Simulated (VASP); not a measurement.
Al3BiO3:

```xyz
7
Lattice="4.9121 0.0000 0.0000 0.0000 4.9121 0.0000 0.0000 0.0000 4.9121" Properties=species:S:1:pos:R:3 pbc="T T T"
Al    0.0000    2.4560    2.4560
Al    2.4560    0.0000    2.4560
Al    2.4560    2.4560    0.0000
Bi    0.0000    0.0000    0.0000
O     2.4560    0.0000    0.0000
O     0.0000    2.4560    0.0000
O     0.0000    0.0000    2.4560
```

The cell was generated, and may not be a known phase.

```yaml
Program: VASP 6.6.1
Task: relaxation of cell and atoms
Functional: PBE
Potentials_or_basis: VASP PAW PBE potentials, release 64 (Al, Bi_d, O)
Cutoff: 600 eV
k_mesh: 3 × 3 × 3
Occupations: gaussian, width 0.15 eV
Spin: no spin polarisation
```

At the start: pressure -7.3 GPa; volume 16.93 Å³/atom.

Question: Where does the relaxation end?

Answer: Over 3 steps the energy falls by 35.6 meV/atom and the volume is 15.48 Å³/atom (-8.6 %); space group Pm-3m (No. 221, to 0.1 Å) before and after.

The path:
| step | energy change (eV) | largest force (eV/Å) | pressure (GPa) | volume (Å³) |
| --- | --- | --- | --- | --- |
| 1 | 0.0000 | 0.0000 | -7.26 | 118.52 |
| 2 | -0.2300 | 0.0000 | 2.51 | 105.85 |
| 3 | -0.2495 | 0.0000 | 0.02 | 108.37 |

Final structure:
```cif
data_structure
_symmetry_space_group_name_H-M 'P 1'
_symmetry_Int_Tables_number 1
_cell_length_a 4.7677
_cell_length_b 4.7677
_cell_length_c 4.7677
_cell_angle_alpha 90.000
_cell_angle_beta 90.000
_cell_angle_gamma 90.000
_cell_volume 108.37
loop_
_atom_site_label
_atom_site_type_symbol
_atom_site_fract_x
_atom_site_fract_y
_atom_site_fract_z
_atom_site_occupancy
Al1 Al 0.00000 0.50000 0.50000 1
Al2 Al 0.50000 0.00000 0.50000 1
Al3 Al 0.50000 0.50000 0.00000 1
Bi1 Bi 0.00000 0.00000 0.00000 1
O1 O 0.50000 0.00000 0.00000 1
O2 O 0.00000 0.50000 0.00000 1
O3 O 0.00000 0.00000 0.50000 1
```

Caveat: the k points lie up to 0.44 Å⁻¹ apart in the final cell, too coarse for converged energies and pressures of a metal.

The PBE cell relaxation behind this (7 atoms in its input) needed 50 s on one MPI rank of Intel Xeon 8481C. Command: `mpirun -np 1 vasp_std > vasp.out`. The host was shared, so the time is rough.
